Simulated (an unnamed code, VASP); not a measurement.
This is a calculation of SiRu for VASP 6.6.1.

The input INCAR:

```
ALGO = Normal ; EDIFF = 1E-6
ENCUT = 500 ; GGA = CA
GGA_COMPAT = F ; ISIF = 2
ISMEAR = -1 ; LASPH = T
LCHARG = F ; LREAL = F
LWAVE = F ; NBANDS = 16
NELM = 120 ; PREC = Accurate
SIGMA = 0.05
```

The input KPOINTS:

```
k-points
0
Gamma
  9 9 9
```

Contents of POSCAR:

```
SiRu
1.0
    2.9354367128      0.0000000000      0.0000000000
    0.0000000000      2.9354367128      0.0000000000
    0.0000000000      0.0000000000      2.9354367128
Ru Si
1 1
Direct
    0.0000000000      0.0000000000      0.0000000000
    0.5000000000      0.5000000000      0.5000000000
```

Potentials or basis: VASP PAW LDA potentials, release 64 (Ru_pv, Si).

Run with:

```sh
$ cat potpaw_LDA.64/Ru_pv/POTCAR potpaw_LDA.64/Si/POTCAR > POTCAR
$ mpirun -np 1 vasp_std > vasp.out
```

Set up the same calculation for the unnamed code. Potentials there: all-electron LAPW, scalar-relativistic.

As run (the cutoff follows the program's own potentials):

File input.yaml:

```yaml
crystal:
  lattice:
    - [2.9354367128, 0.0, 0.0]
    - [0.0, 2.9354367128, 0.0]
    - [0.0, 0.0, 2.9354367128]
  atoms:
    - { symbol: Ru, position: [0.0, 0.0, 0.0] }
    - { symbol: Si, position: [0.5, 0.5, 0.5] }
kpoints:
  mp_grid: { grid: [9, 9, 9] }
scf:
  occupations: { method: fermi_dirac, width: 0.05 }
hamiltonian:
  xc: lda
  pseudopotentials: { kind: all_electron, lapw: { basis_error: 0.001 } }
output:
  forces: true
  stress: true
  eigenvalues: true
```

Potentials or basis: all-electron LAPW, scalar-relativistic.

Command:

```bash
$ dft run input.yaml --threads 1 --pin off --max-ram 3072MiB --backend cpu --events-out ev --progress --plain --runs-dir out
```

Both were run:

|  | VASP | unnamed code | unnamed code less VASP |
| --- | --- | --- | --- |
| gap on the k mesh at the Fermi level (eV) | none | none | - |
| pressure (GPa) | -10.5 | -11.1 | -0.61 |

LDA's correlation is that of Perdew and Zunger in VASP and of Perdew and Wang (1992) in the unnamed code. A gap of «none» marks a metal or a gap that the smearing closes. The unnamed code ran all-electron here, and VASP with PAW potentials.

Run times:

- unnamed code: 17 s of wall time on 1 thread of an Intel Xeon at 2.5 GHz (Skylake/Cascade Lake), started by `dft run input.yaml --threads 1 --pin off --max-ram 3072MiB --backend cpu --events-out ev --progress --plain --runs-dir out`.

Each run was timed once on a host shared with other jobs, which can slow it. A time includes anything else that the run computed. The unnamed code was a development build. These times show the scale of the cost.
